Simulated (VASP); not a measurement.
Here is a VASP 6.6.1 calculation.

File INCAR:

```
PREC = Accurate
ENCUT = 600
EDIFF = 1E-8
ISMEAR = -1
SIGMA = 0.05
LREAL = False
LASPH = True
NELM = 100
ALGO = Fast
ISIF = 3
LWAVE = False
LCHARG = False
GGA = PE
IBRION = 6
NFREE = 2
POTIM = 0.015
NSW = 1
```

The input KPOINTS:

```
Automatic mesh
0
Gamma
  7 7 7
```

The input POSCAR:

```
Pb
1.0
    0.0000000000      2.4750200000      2.4750200000
    2.4750200000      0.0000000000      2.4750200000
    2.4750200000      2.4750200000      0.0000000000
Pb
1
Direct
    0.0000000000      0.0000000000      0.0000000000
```

Potentials or basis: VASP PAW PBE potentials, release 64 (Pb_d).

Command:

```console
$ cat potpaw_PBE.64/Pb_d/POTCAR > POTCAR
$ mpirun -np 1 vasp_std > vasp.out
```

Estimate the elastic constants C11, C12, C44.

68, 47, 31 GPa.

Estimate the Voigt bulk modulus.

54 GPa.

Elastic tensor in Voigt notation (GPa, in the Cartesian axes of the cell as first typed):
```
68 47 47  0  0  0
47 68 47  0  0  0
47 47 68  0  0  0
 0  0  0 31  0  0
 0  0  0  0 31  0
 0  0  0  0  0 31
```

On the elastic constants: the cell is under a pressure of 2.9 GPa, the mean of the first three numbers on the first "in kB" line of OUTCAR. With IBRION = 6, VASP's tables follow a convention in which the nine constants of the upper-left block (C11, C12, …, C33) lack the cell's pressure, while stability, moduli and sound speeds follow from the slopes of stress against strain, which include it. So 2.9 GPa was added to those nine, and the others, such as C44, are unchanged. That makes C11 68 GPa in place of 65, and the Voigt bulk modulus 54 GPa in place of 51.

Caveat: the cell is under stress, which shifts elastic constants.

The PBE elastic-constant run behind this needed 3.7 min (wall time) on one MPI rank of Intel Xeon Platinum 8488C (Sapphire Rapids). The host was shared with other jobs, which can slow a run.
